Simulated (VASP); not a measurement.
# TaSiF (Amm2) in VASP: single point with PBE

Aim: the single point of TaSiF with PBE.

Program: VASP 6.6.1. These are calculated values, not measurements. Logs are shortened: lines on timing, memory, paths and dates and some standing lists are left out, and cuts for length are marked.

**1. The cell of the first run**

It takes space group Amm2 (No. 38, orthorhombic). The conventional cell has a = 2.752 Å, b = 3.852 Å, c = 8.281 Å, α = 90.00°, β = 90.00°, γ = 90.00°. Within 2.9 Å of Ta (site symmetry mm2) lie 2 F at 2.09 Å and 2 Ta at 2.75 Å and 6 Si at 2.83 to 2.90 Å. Si (site symmetry mm2) has 2 Si at 2.75 Å and 6 Ta at 2.83 to 2.90 Å and 6 F at 2.83 to 2.89 Å within 3.6 Å. F (site symmetry mm2) has 2 Ta at 2.09 Å and 2 F at 2.75 Å and 6 Si at 2.83 to 2.89 Å within 2.9 Å.

**2. Single point, PBE**

The input, INCAR:

```
PREC = Accurate
ENCUT = 600
EDIFF = 1E-6
ISMEAR = 0
SIGMA = 0.1
LREAL = F
LASPH = T
NELM = 120
ALGO = Normal
ISIF = 2
LWAVE = F
LCHARG = F
GGA = PE
NBANDS = 18
GGA_COMPAT = F
```

The input, KPOINTS:

```
regular mesh
0
Gamma
  6 6 6
```

The input, POSCAR:

```
TaSiF
1.0
    2.7516780919      0.0000000000      0.0000000000
    0.0000000000      1.9258303810      4.1406220967
    0.0000000000     -1.9258303810      4.1406220967
Ta Si F
1 1 1
Direct
    0.5000000000      0.6317267597      0.6317267597
    0.0000000000      0.3335361454      0.3335361454
    0.5000000000      0.0347601288      0.0347601288
```

Potentials or basis: VASP PAW PBE potentials, release 64 (Ta_pv, Si, F).

Command:

```sh
cat potpaw_PBE.64/Ta_pv/POTCAR potpaw_PBE.64/Si/POTCAR potpaw_PBE.64/F/POTCAR > POTCAR
mpirun -np 1 vasp_std > vasp.out
```

OUTCAR:

```text
PREC = Accurate
   ENCUT = 600
   EDIFF = 1E-6
   ISMEAR = 0
   LREAL = F
   LASPH = T
   NELM = 120
   ISIF = 2
   GGA = PE

 ion  position               nearest neighbor table
   1  0.500  0.632  0.632-   3 2.09   3 2.09   2 2.83   2 2.83   2 2.90   2 2.90   2 2.90   2 2.90

   2  0.000  0.334  0.334-   1 2.83   1 2.83   1 2.90   1 2.90   1 2.90   1 2.90
   3  0.500  0.035  0.035-   1 2.09   1 2.09

  LATTYP: Found a base centered orthorhombic cell.
 ALAT       =     3.8516607620
 B/A-ratio  =     2.1500450598
 C/A-ratio  =     0.7144134081

  Lattice vectors:

 A1 = (   0.0000000000,   1.9258303810,  -4.1406220967)
 A2 = (   0.0000000000,   1.9258303810,   4.1406220967)
 A3 = (   2.7516780919,   0.0000000000,   0.0000000000)

Analysis of symmetry for initial positions (statically):
=====================================================================
 Subroutine PRICEL returns:
 Original cell was already a primitive cell.

 Routine SETGRP: Setting up the symmetry group for a
 base centered orthorhombic supercell.

 Subroutine GETGRP returns: Found  4 space group operations
 (whereof  4 operations were pure point group operations)
 out of a pool of  8 trial point group operations.

The static configuration has the point symmetry C_2v.

Analysis of symmetry for dynamics (positions and initial velocities):
=====================================================================
 Subroutine PRICEL returns:
 Original cell was already a primitive cell.

 Routine SETGRP: Setting up the symmetry group for a
 base centered orthorhombic supercell.

 Subroutine GETGRP returns: Found  4 space group operations
 (whereof  4 operations were pure point group operations)
 out of a pool of  8 trial point group operations.

The dynamic configuration has the point symmetry C_2v.

 Subroutine INISYM returns: Found  4 space group operations
 (whereof  4 operations are pure point group operations),
 and found     1 'primitive' translations

----------------------------------------------------------------------------------------

                                     Primitive cell

  volume of cell :      43.8845

  direct lattice vectors                    reciprocal lattice vectors
     2.751678092  0.000000000  0.000000000     0.363414603  0.000000000  0.000000000
     0.000000000  1.925830381  4.140622097     0.000000000  0.259628265  0.120754802
     0.000000000 -1.925830381  4.140622097     0.000000000 -0.259628265  0.120754802

  length of vectors
     2.751678092  4.566571362  4.566571362     0.363414603  0.286336442  0.286336442

  position of ions in fractional coordinates (direct lattice)
     0.500000000  0.631726760  0.631726760
     0.000000000  0.333536145  0.333536145
     0.500000000  0.034760129  0.034760129

  ion indices of the primitive-cell ions
   primitive index   ion index
                 1           1
                 2           2
                 3           3

----------------------------------------------------------------------------------------

 KPOINTS: regular mesh

Automatic generation of k-mesh.
 Grid dimensions read from file:
 generate k-points for:    6    6    6

 Generating k-lattice:

  Cartesian coordinates                     Fractional coordinates (reciprocal lattice)
     0.060569100  0.000000000  0.000000000     0.166666667  0.000000000  0.000000000
     0.000000000  0.043271377  0.020125800     0.000000000  0.166666667  0.000000000
     0.000000000 -0.043271377  0.020125800     0.000000000  0.000000000  0.166666667

  Length of vectors
     0.060569100  0.047722740  0.047722740

  Shift w.r.t. Gamma in fractional coordinates (k-lattice)
     0.000000000  0.000000000  0.000000000

 Subroutine IBZKPT returns following result:
 ===========================================

 Found     52 irreducible k-points:

 Following reciprocal coordinates:
            Coordinates               Weight
  0.000000  0.000000  0.000000      1.000000
  0.166667  0.000000  0.000000      2.000000
  0.333333  0.000000  0.000000      2.000000
  0.500000  0.000000  0.000000      1.000000
  0.000000  0.166667  0.000000      4.000000
  0.166667  0.166667  0.000000      8.000000
[... 16 lines left out ...]
  0.333333  0.333333  0.166667      8.000000
  0.500000  0.333333  0.166667      4.000000
 [... further k-points ...]
   k-points           NKPTS =     52   k-points in BZ     NKDIM =     52   number of bands    NBANDS=     18
   number of dos      NEDOS =    301   number of ions     NIONS =      3
   total plane-waves  NPLWV =  31104
   dimension x,y,z NGX =    24 NGY =   36 NGZ =   36
   dimension x,y,z NGXF=    48 NGYF=   72 NGZF=   72
   ions per type =               1   1   1
   NGX,Y,Z   is equivalent  to a cutoff of  14.50, 13.11, 13.11 a.u.
   NGXF,Y,Z  is equivalent  to a cutoff of  29.00, 26.21, 26.21 a.u.
 SYSTEM =  unknown system
   PREC   = accura    normal or accurate (medium, high low for compatibility)
   ISTART =      0    job   : 0-new  1-cont  2-samecut
   ICHARG =      2    charge: 1-file 2-atom 10-const
   ISPIN  =      1    spin polarized calculation?
   LNONCOLLINEAR =      F non collinear calculations
   LSORBIT =      F    spin-orbit coupling
   LASPH  =      T    aspherical Exc in radial PAW
   ENCUT  =  600.0 eV  44.10 Ry    6.64 a.u.   5.50  9.12  9.12*2*pi/ulx,y,z
   NELM   =    120;   NELMIN=  2; NELMDL= -5     # of ELM steps
   EDIFF  = 0.1E-05   stopping-criterion for ELM
   LREAL  =      F    real-space projection
   EDIFFG = 0.1E-04   stopping-criterion for IOM
   NSW    =      0    number of steps for IOM
   IBRION =     -1    ionic relax: 0-MD 1-quasi-New 2-CG
   NFREE  =      0    steps in history (QN), initial steepest desc. (CG)
   ISIF   =      2    stress and relaxation
   ISYM   =      2    0-nonsym 1-usesym 2-fastsym
   POTIM  = 0.5000    time-step for ionic-motion
   TEBEG  =    0.0;   TEEND  =   0.0 temperature during run
   PSTRESS=    0.0 pullay stress
   NELECT =      22.0000    total number of electrons
   NUPDOWN=      -1.0000    fix difference up-down
   EMIN   =  10.00;   EMAX   =-10.00  energy-range for DOS
   EFERMI =   0.00;   METHOD = LEGACY
   ISMEAR =     0;   SIGMA  =   0.10  broadening in eV -4-tet -1-fermi 0-gaus
   EFERMI_NEDOS =   21; number of points for ismear=-14 and -15
   IALGO  =     38    algorithm
   IMIX   =      4    mixing-type and parameters
     AMIX     =   0.40;   BMIX     =  1.00
     AMIX_MAG =   1.60;   BMIX_MAG =  1.00
  volume/ion in A,a.u.               =      14.63        98.72
  Fermi-wavevector in a.u.,A,eV,Ry     =   1.300505  2.457598 23.011708  1.691313
  Thomas-Fermi vector in A             =   2.431699
   LORBIT       =      0    0 simple, 1 ext, 2 COOP (PROOUT), +10 PAW based schemes
   GGA     = PE    functional components
   LHFCALC =     F    Hartree Fock is set to
   AEXX    =    0.0000 exact exchange contribution
   IVDW    =     0    specifies the selected vdW correction
   LEPSILON=     F    determine dielectric tensor
   LRPA    =     F    only Hartree local field effects (RPA)
 non-spin polarized calculation
 Gauss-broadening in eV      SIGMA  =   0.10
  energy-cutoff  :      600.00
  volume of cell :       43.88
 maximum number of plane-waves:      1488
 NGX is ok and might be reduce to    24
   NGX = 11   NGY = 19   NGZ = 19

 number of electron      22.0000000 magnetization

 Free energy of the ion-electron system (eV)
  ---------------------------------------------------
  ext. energy  EPLUGINS =         0.00000000
  ---------------------------------------------------
  free energy    TOTEN  =       -21.86694749 eV

  energy without entropy =      -21.86608496  energy(sigma->0) =      -21.86651623

 E-fermi :   6.4866     XC(G=0): -11.3452

 val. band max:        6.2243076713   @ k =   0.5000  -0.3333   0.3333
 cond. band min:       6.5116491174   @ k =   0.5000   0.5000   0.0000
 fundamental gap:      0.2873414461
 Fermi energy:         6.4866217833

 k-point     1 :       0.0000    0.0000    0.0000
  band No.  band energies     occupation
      1     -29.2897      2.00000
      2     -29.0203      2.00000
      3     -28.1078      2.00000
      4     -19.4227      2.00000
      5      -3.4393      2.00000
      6      -1.9735      2.00000
[... 10 lines left out ...]
     17      13.3362      0.00000
     18      13.8587      0.00000

 k-point     2 :       0.1667    0.0000    0.0000
  band No.  band energies     occupation
      1     -29.2601      2.00000
      2     -28.9891      2.00000
      3     -28.3898      2.00000
      4     -19.3570      2.00000
      5      -2.9581      2.00000
      6      -1.8731      2.00000
[... 10 lines left out ...]
     17      12.1982      0.00000
     18      13.4168      0.00000

 k-point     3 :       0.3333    0.0000    0.0000
  band No.  band energies     occupation
      1     -29.2004      2.00000
      2     -28.9271      2.00000
      3     -28.9221      2.00000
      4     -19.2231      2.00000
      5      -2.0147      2.00000
      6      -1.6628      2.00000
[... 10 lines left out ...]
     17      12.7942      0.00000
     18      13.5607      0.00000

 k-point     4 :       0.5000    0.0000    0.0000
  band No.  band energies     occupation
      1     -29.1762      2.00000
      2     -29.1703      2.00000
      3     -28.8944      2.00000
      4     -19.1547      2.00000
      5      -1.8544      2.00000
      6      -1.5516      2.00000
[... 375 lines left out ...]
      4     -19.2479      2.00000
      5      -3.2860      2.00000
      6      -1.9290      2.00000
[... 10 lines left out ...]
     17      13.7443      0.00000
     18      15.2771      0.00000

 k-point    23 :       0.3333    0.3333    0.1667
  band No.  band energies     occupation
      1     -29.2426      2.00000
      2     -28.9252      2.00000
      3     -28.9203      2.00000
      4     -19.1202      2.00000
      5      -2.3534      2.00000
      6      -1.6640      2.00000
[... 10 lines left out ...]
     17      13.4208      0.00000
     18      15.2006      0.00000

 k-point    24 :       0.5000    0.3333    0.1667
  band No.  band energies     occupation
      1     -29.2116      2.00000
      2     -29.1738      2.00000
      3     -28.8924      2.00000
      4     -19.0547      2.00000
      5      -1.8633      2.00000
      6      -1.8155      2.00000
[... 10 lines left out ...]
     17      14.2590      0.00000
     18      14.5848      0.00000

 [... further k-points ...]

------------------------ aborting loop because EDIFF is reached ----------------------------------------

  FORCE on cell =-STRESS in cart. coord.  units (eV):
  Direction    XX          YY          ZZ          XY          YZ          ZX
  --------------------------------------------------------------------------------------
  -------------------------------------------------------------------------------------
  Total       -0.7931338      0.2544940      0.6756669      0.0000000      0.0000000      0.0000000
  in kB      -28.9564799      9.2913073     24.6678867      0.0000000      0.0000000      0.0000000
  external PRESSURE =       1.6675714 kB  Pullay stress =       0.0000000 kB

 VOLUME and BASIS-vectors are now :
 -----------------------------------------------------------------------------
  energy-cutoff  :      600.00
  volume of cell :       43.88
      direct lattice vectors                 reciprocal lattice vectors
     2.751678092  0.000000000  0.000000000     0.363414603  0.000000000  0.000000000
     0.000000000  1.925830381  4.140622097     0.000000000  0.259628265  0.120754802
     0.000000000 -1.925830381  4.140622097     0.000000000 -0.259628265  0.120754802

 POSITION                                       TOTAL-FORCE (eV/Angst)
 -----------------------------------------------------------------------------------
      1.37584      0.00000      5.23148         0.000000      0.000000      0.029871
      0.00000      0.00000      2.76209         0.000000      0.000000     -0.021625
      1.37584      0.00000      0.28786         0.000000      0.000000     -0.008246
 -----------------------------------------------------------------------------------
    total drift:                                0.000000      0.000000     -0.000064

  FREE ENERGIE OF THE ION-ELECTRON SYSTEM (eV)
  ---------------------------------------------------
  free  energy   TOTEN  =       -21.8669474939 eV

  energy  without entropy=      -21.8660849571  energy(sigma->0) =      -21.86651623
```

Run time: 28 s. Hardware: 1 thread of Intel Xeon 8481C, shared host; peak memory 0.22 GiB.

Results:

```
Free energy            : -21.8669 eV
Pressure               : 0.2 GPa
Largest force          : 0.030 eV/Å
Band gap on the k mesh : zero (bands 11 and 12 overlap by 0.14 eV)
```

Forces in eV/Å, atoms in the order of the input:
```
Ta   0.000  0.000  0.030
Si   0.000  0.000 -0.022
F    0.000  0.000 -0.008
```

Levels at points of the mesh, in eV from the Fermi level:
```csv
k point,band 9,band 10,band 11,band 12,band 13,band 14
"(0.00, 0.00, 0.00)",-3.33,-1.42,-1.12,2.68,3.02,3.04
"(0.50, 0.00, 0.00)",-4.62,-2.77,-2.06,1.64,2.13,3.29
"(0.00, 0.50, 0.00)",-4.91,-2.13,-1.88,2.23,2.77,3.19
"(0.50, 0.50, 0.00)",-3.83,-3.18,-0.79,0.02,2.20,2.40
"(0.00, 0.50, 0.50)",-5.32,-1.33,-1.26,0.33,2.51,2.97
"(0.50, 0.50, 0.50)",-2.67,-2.44,0.16,0.47,1.90,2.40
```

Caveat: the k points lie up to 0.38 Å⁻¹ apart; spin-orbit coupling is left out, which moves the levels of the heavy elements.

The gap in the log of VASP goes by the Fermi energy; the results here count the filled bands.